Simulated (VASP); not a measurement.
Input of a VASP 6.6.1 run:

The input INCAR:

```
SYSTEM = WS2
PREC = Accurate
ENCUT = 520
EDIFF = 1E-8
ISMEAR = -1
SIGMA = 0.08
LREAL = .False.
LASPH = .True.
NELM = 60
ALGO = Normal
ISIF = 2
LWAVE = .False.
LCHARG = .False.
GGA = PE
LEFG = .True.
NBANDS = 20
```

The input KPOINTS:

```
Automatic mesh
0
Gamma
  13 13 13
  0 0 0
```

Contents of POSCAR:

```
WS2
1.0
    1.5316303728      0.8842872080      6.1633300000
   -1.5316303728      0.8842872080      6.1633300000
    0.0000000000     -1.7685744160      6.1633300000
W S
1 2
Direct
    0.0000000000      0.0000000000      0.0000000000
    0.7503000000      0.7503000000      0.7503000000
    0.5810000000      0.5810000000      0.5810000000
```

Potentials or basis: VASP PAW PBE potentials, release 64 (W_sv, S).

Command:

```sh
$ cat potpaw_PBE.64/W_sv/POTCAR potpaw_PBE.64/S/POTCAR > POTCAR
$ mpirun -np 1 vasp_std > vasp.out
```

(1) What does it give for the largest force?

(2) Predict the pressure.

(3) Predict the band gap on the k mesh.

## Answers

(1) 1.329 eV/Å.

(2) 16.4 GPa.

(3) 1.15 eV (least direct gap 2.48 eV).

Caveat: the cell differs from its parent crystal (equal xx and yy strain of -3 %); the cell stands under pressure; without QUAD_EFG the Cq values of the log hold for a quadrupole moment of 1 mb, not for the nuclei; spin-orbit coupling is left out, which moves the levels of the heavy elements; forces of over 1 eV/Å act on the atoms, so gaps and moduli don't describe the material at rest.

Timing: the VASP run behind this (3 atoms in its input) took 14 min on one MPI rank of virtual AMD Turin. The host was shared with other jobs.
